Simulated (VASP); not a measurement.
Runs of VASP 6.6.1 on CsSnI3. The structure is that of space group Pm-3m (No. 221), or close to it. The cells are those of the table. 

```tsv
cell	gap on the mesh (eV)	pressure (GPa)
a = 6.122 Å, 5 atoms	(a)	-0.3
a = 6.079 Å, 5 atoms	3.11	0.1
a = 6.327 Å, 5 atoms	3.02	-1.7
a = 6.164 Å, 5 atoms	3.08	-0.6
a = 6.247 Å, 5 atoms	3.05	(b)
```

Alike in all rows: task single point; level PBEsol; potentials or basis VASP PAW PBE potentials, release 64 (Cs_sv, Sn_d, I); no spin polarisation; k mesh 3 × 3 × 3; cutoff (eV) 500; smearing gaussian 0.01 eV.

Q: Estimate the missing entries.

A: (a) 3.09; (b) -1.2.

Caveats: the PAW data sets were made with another functional, which shifts forces and pressure a little; spin-orbit coupling is left out, which moves the levels of the heavy elements; an odd mesh through Γ misses points on the zone boundary, where band edges can lie.

A k mesh can miss the band edges, and the runs leave out spin-orbit coupling on Cs, I, Sn.

Cost: 5 timed runs behind this (PBEsol single point; inputs of 5 atoms) took 24 to 40 s of wall time each (median 38 s), on one MPI rank of Intel Xeon (Emerald Rapids) or Intel Xeon 8481C. Launch command: `mpirun -np 1 vasp_std > vasp.out`. The hosts were shared, so the times are rough.
